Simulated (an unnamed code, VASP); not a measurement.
**One calculation of ZnCd3Se2, two programs**

```
Zn Cd Se
1.0
     7.14138    0.00000    0.00000
    -3.57069    6.18462    0.00000
     0.00000    0.00000    3.95555
Zn Cd Se
1 3 2
Cartesian
  0.0000 0.0000 0.0000
  3.5707 0.0000 1.9778
  1.7853 3.0923 1.9778
  -1.7853 3.0923 1.9778
  0.0000 4.1231 0.0000
  3.5707 2.0615 0.0000
```

Change from the starting cell: species swapped into the SmAl3Pd2 type (P6/mmm, No. 191).

Alike in both runs: functional PBE; k mesh 6 × 6 × 8; occupations gaussian, width 0.1 eV; no spin polarisation.

The unnamed code relaxed the structure, and its values are those at the end. VASP's run is a single point on that final structure, the one shown.

|  | VASP | unnamed code |
| --- | --- | --- |
| version | VASP 6.6.1 | unnamed code |
| potentials or method | VASP PAW PBE potentials, release 64 (Zn, Cd, Se) | scalar-relativistic, plane waves, PAW |
| plane-wave cutoff (eV) | 520 | 420 |
| valence electrons in the cell | 60 | 104 |

The unnamed code gave:

```
gap on the k mesh at the Fermi level (eV) : none
pressure (GPa)                            : 0.0
```

Problem. What did VASP give for the same quantities?

Solution. gap on the k mesh at the Fermi level (eV): none; pressure (GPa): 0.1.

A gap of «none» marks a metal or a gap that the smearing closes. With one functional, cell and mesh, what is left measures potentials, basis and numerics. VASP's potentials hold 60 valence electrons a cell and the unnamed code's 104, so a difference there can come from the potentials and not from the codes.

How long it took:

|  | unnamed code | VASP |
| --- | --- | --- |
| wall time | 5.4 min | not given |
| run on | 1 thread | 1 core |
| processor | Arm Neoverse V1 | Intel Xeon 8259CL |
| launch command | `dft run input.yaml --threads 1 --pin off --max-ram 2560MiB --backend cpu --events-out ev --progress --plain --runs-dir out` | `mpirun -np 1 vasp_std > vasp.out` |

Each run was timed once on a shared host, so it is rough. The unnamed code's time covers its whole relaxation, of 11 steps. The unnamed code was a development build. These times show the scale of the cost.
